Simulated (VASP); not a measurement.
# HoS4 (P-3m1) in VASP: a series of runs, part 2 of 3

VASP 6.6.1.

### Step 3. Single point, PBE

This run uses another cell than the first one, of 28.06 Å³/atom.

File INCAR:

```
  PREC = Accurate
  ENCUT = 500
  EDIFF = 1E-6
  ISMEAR = 0
  SIGMA = 0.1
  LREAL = F
  LASPH = T
  NELM = 200
  ALGO = Normal
  ISIF = 2
  LWAVE = F
  LCHARG = F
  GGA = PE
  NBANDS = 24
  GGA_COMPAT = F
  LMAXMIX = 6
```

File KPOINTS:

```
regular mesh
0
Gamma
  6 6 2
```

File POSCAR:

```
HoS4
1.0
    4.2786459993      0.0000000000      0.0000000000
   -2.1393229997      3.7054161292      0.0000000000
    0.0000000000      0.0000000000      8.8484347953
Ho S
1 4
Direct
    0.0000000000      0.0000000000      0.5000000000
    0.0000000000      0.0000000000      0.7868332090
    0.0000000000      0.0000000000      0.2131667910
    0.3333333333      0.6666666667      0.3079337715
    0.6666666667      0.3333333333      0.6920662285
```

Potentials or basis: VASP PAW PBE potentials, release 64 (Ho_3, S), 4f in core.

On the command line:

```console
> cat potpaw_PBE.64/Ho_3/POTCAR potpaw_PBE.64/S/POTCAR > POTCAR
> mpirun -np 1 vasp_std > vasp.out
```

OUTCAR:

```text
PREC = Accurate
   ENCUT = 500
   EDIFF = 1E-6
   ISMEAR = 0
   LREAL = F
   LASPH = T
   NELM = 200
   ISIF = 2
   GGA = PE

 ion  position               nearest neighbor table
   1  0.000  0.000  0.500-   2 2.54   3 2.54   4 3.00   5 3.00   5 3.00   4 3.00   5 3.00   4 3.00

   2  0.000  0.000  0.787-   1 2.54   5 2.61   5 2.61   5 2.61
   3  0.000  0.000  0.213-   1 2.54   4 2.61   4 2.61   4 2.61
   4  0.333  0.667  0.308-   3 2.61   3 2.61   3 2.61   1 3.00   1 3.00   1 3.00
   5  0.667  0.333  0.692-   2 2.61   2 2.61   2 2.61   1 3.00   1 3.00   1 3.00

  LATTYP: Found a hexagonal cell.
 ALAT       =     4.2786459993
 C/A-ratio  =     2.0680455445

  Lattice vectors:

 A1 = (   4.2786459993,   0.0000000000,   0.0000000000)
 A2 = (  -2.1393229997,   3.7054161292,   0.0000000000)
 A3 = (   0.0000000000,   0.0000000000,   8.8484347953)

Analysis of symmetry for initial positions (statically):
=====================================================================
 Subroutine PRICEL returns:
 Original cell was already a primitive cell.

 Routine SETGRP: Setting up the symmetry group for a
 hexagonal supercell.

 Subroutine GETGRP returns: Found 12 space group operations
 (whereof 12 operations were pure point group operations)
 out of a pool of 24 trial point group operations.

The static configuration has the point symmetry D_3d.

Analysis of symmetry for dynamics (positions and initial velocities):
=====================================================================
 Subroutine PRICEL returns:
 Original cell was already a primitive cell.

 Routine SETGRP: Setting up the symmetry group for a
 hexagonal supercell.

 Subroutine GETGRP returns: Found 12 space group operations
 (whereof 12 operations were pure point group operations)
 out of a pool of 24 trial point group operations.

The dynamic configuration has the point symmetry D_3d.

 Subroutine INISYM returns: Found 12 space group operations
 (whereof 12 operations are pure point group operations),
 and found     1 'primitive' translations

----------------------------------------------------------------------------------------

                                     Primitive cell

  volume of cell :     140.2845

  direct lattice vectors                    reciprocal lattice vectors
     4.278645999  0.000000000  0.000000000     0.233718798  0.134937611  0.000000000
    -2.139323000  3.705416129  0.000000000     0.000000000  0.269875222  0.000000000
     0.000000000  0.000000000  8.848434795     0.000000000  0.000000000  0.113014338

  length of vectors
     4.278645999  4.278645999  8.848434795     0.269875222  0.269875222  0.113014338

  position of ions in fractional coordinates (direct lattice)
     0.000000000  0.000000000  0.500000000
     0.000000000  0.000000000  0.786833209
     0.000000000  0.000000000  0.213166791
     0.333333333  0.666666667  0.307933771
     0.666666667  0.333333333  0.692066229

  ion indices of the primitive-cell ions
   primitive index   ion index
                 1           1
                 2           2
                 3           3
                 4           4
[... 30 lines left out ...]
  0.000000  0.000000  0.000000      1.000000
  0.166667  0.000000  0.000000      6.000000
  0.333333 -0.000000  0.000000      6.000000
  0.500000 -0.000000  0.000000      3.000000
  0.166667  0.166667  0.000000      6.000000
  0.333333  0.166667  0.000000     12.000000
  0.333333  0.333333  0.000000      2.000000
  0.000000  0.000000  0.500000      1.000000
  0.166667  0.000000  0.500000      6.000000
  0.333333 -0.000000  0.500000      6.000000
  0.500000 -0.000000  0.500000      3.000000
  0.166667  0.166667  0.500000      6.000000
  0.333333  0.166667  0.500000     12.000000
  0.333333  0.333333  0.500000      2.000000
   k-points           NKPTS =     14   k-points in BZ     NKDIM =     14   number of bands    NBANDS=     24
   number of dos      NEDOS =    301   number of ions     NIONS =      5
   total plane-waves  NPLWV =  71680
   dimension x,y,z NGX =    32 NGY =   32 NGZ =   70
   dimension x,y,z NGXF=    64 NGYF=   64 NGZF=  140
   ions per type =               1   4
   NGX,Y,Z   is equivalent  to a cutoff of  12.43, 12.43, 13.15 a.u.
   NGXF,Y,Z  is equivalent  to a cutoff of  24.87, 24.87, 26.30 a.u.
 SYSTEM =  unknown system
   PREC   = accura    normal or accurate (medium, high low for compatibility)
   ISTART =      0    job   : 0-new  1-cont  2-samecut
   ICHARG =      2    charge: 1-file 2-atom 10-const
   ISPIN  =      1    spin polarized calculation?
   LNONCOLLINEAR =      F non collinear calculations
   LSORBIT =      F    spin-orbit coupling
   LASPH  =      T    aspherical Exc in radial PAW
   ENCUT  =  500.0 eV  36.75 Ry    6.06 a.u.   7.80  7.80 16.13*2*pi/ulx,y,z
   NELM   =    200;   NELMIN=  2; NELMDL= -5     # of ELM steps
   EDIFF  = 0.1E-05   stopping-criterion for ELM
   LREAL  =      F    real-space projection
   EDIFFG = 0.1E-04   stopping-criterion for IOM
   NSW    =      0    number of steps for IOM
   IBRION =     -1    ionic relax: 0-MD 1-quasi-New 2-CG
   NFREE  =      0    steps in history (QN), initial steepest desc. (CG)
   ISIF   =      2    stress and relaxation
   ISYM   =      2    0-nonsym 1-usesym 2-fastsym
   POTIM  = 0.5000    time-step for ionic-motion
   TEBEG  =    0.0;   TEEND  =   0.0 temperature during run
   PSTRESS=    0.0 pullay stress
   NELECT =      33.0000    total number of electrons
   NUPDOWN=      -1.0000    fix difference up-down
   EMIN   =  10.00;   EMAX   =-10.00  energy-range for DOS
   EFERMI =   0.00;   METHOD = LEGACY
   ISMEAR =     0;   SIGMA  =   0.10  broadening in eV -4-tet -1-fermi 0-gaus
   EFERMI_NEDOS =   21; number of points for ismear=-14 and -15
   IALGO  =     38    algorithm
   IMIX   =      4    mixing-type and parameters
     AMIX     =   0.40;   BMIX     =  1.00
     AMIX_MAG =   1.60;   BMIX_MAG =  1.00
  volume/ion in A,a.u.               =      28.06       189.34
  Fermi-wavevector in a.u.,A,eV,Ry     =   1.010593  1.909744 13.895601  1.021298
  Thomas-Fermi vector in A             =   2.143591
   LORBIT       =      0    0 simple, 1 ext, 2 COOP (PROOUT), +10 PAW based schemes
   GGA     = PE    functional components
   LHFCALC =     F    Hartree Fock is set to
   AEXX    =    0.0000 exact exchange contribution
   IVDW    =     0    specifies the selected vdW correction
   LEPSILON=     F    determine dielectric tensor
   LRPA    =     F    only Hartree local field effects (RPA)
 non-spin polarized calculation
 Gauss-broadening in eV      SIGMA  =   0.10
  energy-cutoff  :      500.00
  volume of cell :      140.28
 maximum number of plane-waves:      3586
 NGX is ok and might be reduce to    32
   NGX = 15   NGY = 15   NGZ = 33

 number of electron      32.9999999 magnetization

 Free energy of the ion-electron system (eV)
  ---------------------------------------------------
  ext. energy  EPLUGINS =         0.00000000
  ---------------------------------------------------
  free energy    TOTEN  =       -21.44286975 eV

  energy without entropy =      -21.43112777  energy(sigma->0) =      -21.43699876

 E-fermi :   2.2115     XC(G=0):  -8.2822

 val. band max:        2.1608776755   @ k =   0.5000  -0.0000   0.5000
 cond. band min:       2.2626265158   @ k =   0.5000  -0.0000   0.0000
 fundamental gap:      0.1017488403
 Fermi energy:         2.2114633747

 k-point     1 :       0.0000    0.0000    0.0000
  band No.  band energies     occupation
      1     -21.8200      2.00000
      2     -21.8200      2.00000
      3     -21.8028      2.00000
      4     -12.2887      2.00000
      5     -11.8183      2.00000
      6      -8.3175      2.00000
[... 367 lines left out ...]
     23       7.0967      0.00000
     24       7.0967      0.00000

------------------------ aborting loop because EDIFF is reached ----------------------------------------

  FORCE on cell =-STRESS in cart. coord.  units (eV):
  Direction    XX          YY          ZZ          XY          YZ          ZX
  --------------------------------------------------------------------------------------
  -------------------------------------------------------------------------------------
  Total        0.0644584      0.0644584      0.4149382     -0.0000000     -0.0000000      0.0000000
  in kB        0.7361733      0.7361733      4.7389730     -0.0000000     -0.0000000      0.0000000
  external PRESSURE =       2.0704398 kB  Pullay stress =       0.0000000 kB

 VOLUME and BASIS-vectors are now :
 -----------------------------------------------------------------------------
  energy-cutoff  :      500.00
  volume of cell :      140.28
      direct lattice vectors                 reciprocal lattice vectors
     4.278645999  0.000000000  0.000000000     0.233718798  0.134937611  0.000000000
    -2.139323000  3.705416129  0.000000000     0.000000000  0.269875222  0.000000000
     0.000000000  0.000000000  8.848434795     0.000000000  0.000000000  0.113014338

 POSITION                                       TOTAL-FORCE (eV/Angst)
 -----------------------------------------------------------------------------------
      0.00000      0.00000      4.42422         0.000000      0.000000      0.000000
      0.00000      0.00000      6.96224         0.000000     -0.000000      0.014764
      0.00000      0.00000      1.88619        -0.000000      0.000000     -0.014764
     -0.00000      2.47028      2.72473         0.000000      0.000000     -0.020408
      2.13932      1.23514      6.12370        -0.000000     -0.000000      0.020408
 -----------------------------------------------------------------------------------
    total drift:                                0.000000     -0.000000      0.000000

  FREE ENERGIE OF THE ION-ELECTRON SYSTEM (eV)
  ---------------------------------------------------
  free  energy   TOTEN  =       -21.4428697517 eV

  energy  without entropy=      -21.4311277748  energy(sigma->0) =      -21.43699876
```

OSZICAR:

```text
N       E                     dE             d eps       ncg     rms          rms(c)
DAV:   1     0.252213856722E+03    0.25221E+03   -0.12617E+04   672   0.115E+03
DAV:   2     0.678397466545E+01   -0.24543E+03   -0.23301E+03  1064   0.350E+02
DAV:   3    -0.208383559376E+02   -0.27622E+02   -0.26414E+02  1096   0.936E+01
DAV:   4    -0.218708749728E+02   -0.10325E+01   -0.10021E+01   832   0.168E+01
DAV:   5    -0.219397610690E+02   -0.68886E-01   -0.68757E-01  1192   0.505E+00    0.297E+01
DAV:   6    -0.215164164768E+02    0.42334E+00   -0.53533E-01  1080   0.426E+00    0.179E+01
DAV:   7    -0.214543273426E+02    0.62089E-01   -0.69959E-01  1000   0.448E+00    0.111E+00
DAV:   8    -0.214425463981E+02    0.11781E-01   -0.11987E-01   864   0.201E+00    0.916E-01
DAV:   9    -0.214431198644E+02   -0.57347E-03   -0.67959E-03  1016   0.499E-01    0.587E-01
DAV:  10    -0.214428207970E+02    0.29907E-03   -0.18177E-03  1064   0.246E-01    0.142E-01
DAV:  11    -0.214428541981E+02   -0.33401E-04   -0.37325E-04   968   0.100E-01    0.680E-02
DAV:  12    -0.214428629695E+02   -0.87714E-05   -0.34352E-05  1064   0.342E-02    0.217E-02
DAV:  13    -0.214428669992E+02   -0.40297E-05   -0.29196E-06   856   0.105E-02    0.116E-02
DAV:  14    -0.214428693510E+02   -0.23518E-05   -0.81071E-06   800   0.153E-02    0.780E-03
DAV:  15    -0.214428697517E+02   -0.40065E-06   -0.11778E-06   544   0.637E-03
   1 F= -.21442870E+02 E0= -.21436999E+02  d E =-.117420E-01
```

Run time: 39 s. Hardware: 1 thread of AMD EPYC 9R45 (Zen 5), shared host; peak memory 0.23 GiB.

What came out:

| Quantity | Value |
| --- | --- |
| Free energy | -21.4429 eV |
| Pressure | 0.2 GPa |
| Largest force | 0.020 eV/Å |
| Band gap on the k mesh | zero (an odd number of electrons rules out a gap without spin polarisation) |

Forces in eV/Å, atoms in the order of the input:
```
Ho   0.000  0.000  0.000
S    0.000  0.000  0.015
S    0.000  0.000 -0.015
S    0.000  0.000 -0.020
S    0.000  0.000  0.020
```

Stress tensor (GPa, compression positive):
```
0.07 0.00 0.00
0.00 0.07 0.00
0.00 0.00 0.47
```

Caveat: spin-orbit coupling is left out, which moves the levels of the heavy elements; this functional lacks dispersion, which binds layers or chains, so the pressure and a relaxed spacing across them are unreliable; the 4f electrons are frozen in the core, so they carry no moment and show no levels; the run has no spin polarisation. With open d or f shells a metallic result of PBE can be an artefact of self-interaction; +U or a hybrid may open a gap.

### Step 4. Relaxation of cell and atoms, PBE

File INCAR:

```
PREC = Accurate
ENCUT = 500
EDIFF = 1E-7
ISMEAR = 0
SIGMA = 0.1
LREAL = False
LASPH = True
NELM = 200
ALGO = Normal
ISIF = 3
LWAVE = False
LCHARG = False
GGA = PE
IBRION = 2
NSW = 90
EDIFFG = -0.04
GGA_COMPAT = False
NELMIN = 4
LMAXMIX = 6
```

KPOINTS is that of step 3.

File POSCAR:

```
HoS4
1.0
    4.2565622000      0.0000000000      0.0000000000
   -2.1282811000      3.6862910000      0.0000000000
    0.0000000000      0.0000000000      7.7202796700
Ho S
1 4
Direct
    0.0000000000      0.0000000000      0.5000000000
    0.0000000000      0.0000000000      0.8170114400
    0.0000000000      0.0000000000      0.1829885600
    0.3333333300      0.6666666700      0.1164265400
    0.6666666700      0.3333333300      0.8835734600
```

On the command line:

```console
> cat potpaw_PBE.64/Ho_3/POTCAR potpaw_PBE.64/S/POTCAR > POTCAR
> mpirun -np 1 vasp_std > vasp.out
```

Run time: 13 min. Hardware: 1 thread of AMD EPYC 9R45 (Zen 5), shared host; peak memory 0.23 GiB.

Results (log left out):

```
Free energy                           : -21.4409 eV
Relaxed volume                        : 28.62 Å³/atom
Relaxed cell                          : a = 4.287 Å, b = 4.287 Å, c = 8.989 Å, α = 90.00°, β = 90.00°, γ = 120.00°
Space group after relaxing (to 0.1 Å) : P-3m1 (No. 164)
Energy gained by relaxing             : 643.2 meV/atom
Ionic steps                           : 43
Pressure after relaxing               : -0.1 GPa
Largest force after relaxing          : 0.005 eV/Å
Band gap on the k mesh                : zero (an odd number of electrons rules out a gap without spin polarisation)
```

Forces on the atoms (eV/Å):
```
Ho   0.000  0.000  0.000
S    0.000  0.000  0.005
S    0.000  0.000 -0.005
S    0.000  0.000  0.001
S    0.000  0.000 -0.001
```

Stress tensor (GPa, compression positive):
```
-0.16  0.00  0.00
 0.00 -0.16  0.00
 0.00  0.00  0.16
```

Step by step:
```tsv
step	energy change (eV)	largest force (eV/Å)	pressure (GPa)	volume (Å³)
1	0.0000	1.2964	3.65	121.14
3	-0.4170	0.3859	-2.31	129.11
5	-0.5952	0.3477	1.19	118.87
7	-0.5978	0.3514	0.75	119.72
9	-0.6673	0.2695	-0.02	123.21
11	-0.7030	0.2668	-0.09	124.40
13	-0.7382	0.2991	0.08	125.46
15	-1.2068	1.3035	-1.04	131.89
17	-2.4122	1.0847	-0.99	158.05
19	-3.0223	0.4381	-2.74	145.40
21	-3.0314	0.4428	-2.89	144.53
23	-3.0514	0.3199	-2.17	143.78
25	-3.1069	0.2454	-1.50	140.75
27	-3.1231	0.2346	2.57	127.50
29	-3.1691	0.0263	0.52	133.29
31	-3.1763	0.2368	0.00	133.91
33	-3.1847	0.1625	0.12	134.38
35	-3.1875	0.2160	0.82	136.39
37	-3.1969	0.1667	0.20	136.76
39	-3.1999	0.1821	-0.34	139.18
41	-3.2067	0.1287	-0.06	141.03
43	-3.2160	0.0051	-0.05	143.08
```

Final structure:
```yaml
crystal:
  lattice:
    - [4.28717, 0.00000, 0.00000]
    - [-2.14359, 3.71280, 0.00000]
    - [0.00000, 0.00000, 8.98905]
  atoms:
    - { symbol: Ho, position: [0.00000, 0.00000, 0.50000] }
    - { symbol: S, position: [0.00000, 0.00000, 0.78255] }
    - { symbol: S, position: [0.00000, 0.00000, 0.21745] }
    - { symbol: S, position: [0.33333, 0.66667, 0.31025] }
    - { symbol: S, position: [0.66667, 0.33333, 0.68975] }
```

Levels at points of the mesh, in eV from the Fermi level:
| k point | band 12 | band 13 | band 14 | band 15 | band 16 | band 17 | band 18 | band 19 | band 20 |
| --- | --- | --- | --- | --- | --- | --- | --- | --- | --- |
| (0.00, 0.00, 0.00) | -3.83 | -2.83 | -2.19 | -0.96 | -0.93 | -0.93 | -0.27 | -0.27 | 3.12 |
| (0.50, 0.00, 0.00) | -3.19 | -2.93 | -2.14 | -1.22 | 0.05 | 0.87 | 0.94 | 1.19 | 2.36 |
| (0.00, 0.00, 0.50) | -3.81 | -2.52 | -2.47 | -1.34 | -0.96 | -0.96 | -0.23 | -0.23 | 3.19 |
| (0.50, 0.00, 0.50) | -3.01 | -2.98 | -2.05 | -1.58 | -0.04 | 0.85 | 0.95 | 1.17 | 2.33 |

Caveat: the k points lie up to 0.35 Å⁻¹ apart in the final cell, too coarse for converged energies and pressures of a metal; the volume moved by over 15 % at a fixed basis, so the end points are rough; spin-orbit coupling is left out, which moves the levels of the heavy elements; this functional lacks dispersion, which binds layers or chains, so the pressure and a relaxed spacing across them are unreliable; the 4f electrons are frozen in the core, so they carry no moment and show no levels; the run has no spin polarisation. Spin polarisation is off, so any magnetic state and its effect on volume and gap are missing.

### Step 5. Single point, PBE

This run uses another cell than the first one, of 29.67 Å³/atom.

File INCAR:

```
SYSTEM = HoS4
PREC = Accurate
ENCUT = 500
EDIFF = 1E-6
ISMEAR = 0
SIGMA = 0.1
LREAL = .False.
LASPH = .True.
NELM = 200
ALGO = Normal
ISIF = 2
LWAVE = .False.
LCHARG = .False.
GGA = PE
NBANDS = 24
GGA_COMPAT = .False.
LMAXMIX = 6
```

File KPOINTS:

```
regular mesh
0
Gamma
  12 12 4
  0 0 0
```

File POSCAR:

```
HoS4
1.0
    4.2807708662      0.0000000000      0.0000000000
   -2.1403854331      3.7072563179      0.0000000000
    0.0000000000      0.0000000000      9.3483032165
Ho S
1 4
Direct
    0.0000000000      0.0000000000      0.5000000000
    0.0000000000      0.0000000000      0.7721327002
    0.0000000000      0.0000000000      0.2278672998
    0.3333333333      0.6666666667      0.3215384302
    0.6666666667      0.3333333333      0.6784615698
```

On the command line:

```console
> cat potpaw_PBE.64/Ho_3/POTCAR potpaw_PBE.64/S/POTCAR > POTCAR
> mpirun -np 1 vasp_std > vasp.out
```

Run time: 2.6 min. Hardware: 1 thread of AMD EPYC 9R45 (Zen 5), shared host; peak memory 0.35 GiB.

It converged, with:

```yaml
Free_energy: -21.4439 eV
Pressure: 0.0 GPa
Largest_force: 0.044 eV/Å
Band_gap_on_the_k_mesh: zero (an odd number of electrons rules out a gap without spin polarisation)
```

Forces in eV/Å, atoms in the order of the input:
```
Ho   0.000  0.000  0.000
S    0.000  0.000  0.044
S    0.000  0.000 -0.044
S    0.000  0.000  0.003
S    0.000  0.000 -0.003
```

Stress tensor (GPa, compression positive):
```
-0.09  0.00  0.00
 0.00 -0.09  0.00
 0.00  0.00  0.22
```

Levels at points of the mesh, in eV from the Fermi level:
| k point | band 13 | band 14 | band 15 | band 16 | band 17 | band 18 | band 19 | band 20 |
| --- | --- | --- | --- | --- | --- | --- | --- | --- |
| (0.00, 0.00, 0.00) | -2.80 | -2.11 | -1.09 | -0.94 | -0.94 | -0.25 | -0.25 | 3.33 |
| (0.50, 0.00, 0.00) | -2.97 | -2.02 | -1.22 | 0.01 | 0.83 | 0.86 | 1.18 | 2.46 |
| (0.00, 0.00, 0.50) | -2.57 | -2.32 | -1.32 | -0.96 | -0.96 | -0.23 | -0.23 | 3.30 |
| (0.50, 0.00, 0.50) | -3.02 | -1.97 | -1.44 | -0.04 | 0.81 | 0.87 | 1.17 | 2.44 |

Caveat: spin-orbit coupling is left out, which moves the levels of the heavy elements; this functional lacks dispersion, which binds layers or chains, so the pressure and a relaxed spacing across them are unreliable; the 4f electrons are frozen in the core, so they carry no moment and show no levels; the run has no spin polarisation.

(Part 2 of 3 ends here.)

The gap in the log of VASP goes by the Fermi energy; the results here count the filled bands.